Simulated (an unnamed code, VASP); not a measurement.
Sb: VASP beside the unnamed code

```
CELL_PARAMETERS angstrom
4.12043 0.00000 0.00000
-2.06022 3.56840 0.00000
0.00000 0.00000 27.10000
ATOMIC_POSITIONS crystal
Sb 0.33333 0.66667 0.25859
Sb 0.66667 0.33333 0.31890
```

Alike in both runs: functional PBE; k mesh 12 × 12 × 1; occupations gaussian, width 0.03 eV; no spin polarisation.

The unnamed code relaxed the structure, and its values are those at the end. VASP's run is a single point on that final structure, the one shown.

|  | VASP | unnamed code |
| --- | --- | --- |
| version | VASP 6.6.1 | unnamed code |
| potentials or method | VASP PAW PBE potentials, release 64 (Sb_d_GW) | scalar-relativistic, plane waves, PAW |
| plane-wave cutoff (eV) | 400 | 420 |
| valence electrons in the cell | 30 | 30 |

|  | VASP | unnamed code | unnamed code less VASP |
| --- | --- | --- | --- |
| gap on the k mesh at the Fermi level (eV) | 1.31 | 1.31 | -0.002 |
| least direct gap on the mesh (eV) | 1.59 | 1.59 | +0.002 |

The unnamed code's warnings: slab cell height set, structure snapped to symmetry.

Spin-orbit coupling is off throughout.

Cost of the runs:

- unnamed code: 24 s of wall time on 2 threads of an Arm Neoverse V2, started by `dft run input.yaml --threads 2 --pin off --max-ram 5120MiB --backend cpu --events-out ev --progress --plain --runs-dir out`.

Each time is that of a single run on a shared host, so it is rough. The unnamed code's time covers its whole relaxation, of 5 steps. The unnamed code was a development build. These times show the scale of the cost.
